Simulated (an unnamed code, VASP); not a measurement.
# Two plane-wave programs on FeO

File INCAR:

```
PREC = Accurate
ENCUT = 600
EDIFF = 1E-6
ISMEAR = 0
SIGMA = 0.05
LREAL = F
LASPH = T
NELM = 200
ALGO = Normal
ISIF = 2
LWAVE = F
LCHARG = F
ISPIN = 2
MAGMOM = 4 0
LORBIT = 11
LMAXMIX = 4
LDAU = T
LDAUTYPE = 2
LDAUL = 2 -1
LDAUU = 7 0
LDAUJ = 0 0
LDAUPRINT = 1
GGA = PS
NBANDS = 18
GGA_COMPAT = F
```

The input KPOINTS:

```
Automatic mesh
0
Gamma
  8 8 8
```

POSCAR

```
FeO
1.0
    1.5176821100      0.8762341800      2.5157945800
   -1.5176821100      0.8762341800      2.5157945800
    0.0000000000     -1.7524683500      2.5157945800
Fe O
1 1
Direct
    0.0000000000      0.0000000000      0.0000000000
    0.5000000000      0.5000000000      0.5000000000
```

Input for the unnamed code:

```yaml
crystal:
  lattice:
    - [1.51768211, 0.87623418, 2.51579458]
    - [-1.51768211, 0.87623418, 2.51579458]
    - [0.0, -1.75246835, 2.51579458]
  atoms:
    - { symbol: Fe, position: [0.0, 0.0, 0.0], spin: 4.0 }
    - { symbol: O, position: [0.5, 0.5, 0.5] }
basis:
  ecutwfc: 420
  ecutrho_ratio: 4
kpoints:
  mp_grid: { grid: [8, 8, 8] }
hamiltonian:
  xc: pbesol
  hubbard: { sites: [{ site: 0, l: d, u_eff: 7.0 }] }
scf:
  occupations: { method: gaussian, width: 0.05 }
output:
  forces: true
  stress: true
  eigenvalues: true
  populations: true
  hubbard: { sites: [{ site: 0, l: d }] }
magnetization:
  spin_polarized: true
```

Alike in both runs: task single point; functional PBEsol; k mesh 8 × 8 × 8; occupations gaussian, width 0.05 eV; collinear spin; Hubbard terms Fe d U = 7.0 eV.

|  | VASP | unnamed code |
| --- | --- | --- |
| version | VASP 6.6.1 | unnamed code |
| potentials or method | VASP PAW PBE potentials, release 64 (Fe, O) | scalar-relativistic, plane waves, PAW |
| plane-wave cutoff (eV) | 600 | 420 |
| valence electrons in the cell | 14 | 22 |

```csv
,VASP,unnamed code,unnamed code less VASP
pressure (GPa),-10.6,8.6,+19.19
"traceless stress, the component that is largest in VASP (GPa)",-0.86,0.82,+1.689
net moment per atom (μB),2.00,2.00,-0.002
size of the moment on the site where the two differ most (μB),3.96,3.51,-0.446
```

VASP's potentials were made for PBE, not for PBEsol. Site moments also hang on the region over which each program counts them. The programs project onto different local orbitals, so the same U acts differently, and such runs can settle in different states. VASP's potentials hold 14 valence electrons a cell and the unnamed code's 22, so a difference there can come from the potentials and not from the codes. The unnamed code's warnings: stability check not made.

How long it took:

- unnamed code: 147 s of wall time on 2 threads of an Arm Neoverse V1, started by `dft run input.yaml --threads 2 --pin off --max-ram 3072MiB --backend cpu --events-out ev --progress --plain --runs-dir out`.

Each run was timed once on a shared host, so it is rough. A run may also have computed things that aren't shown. The unnamed code was a development build.
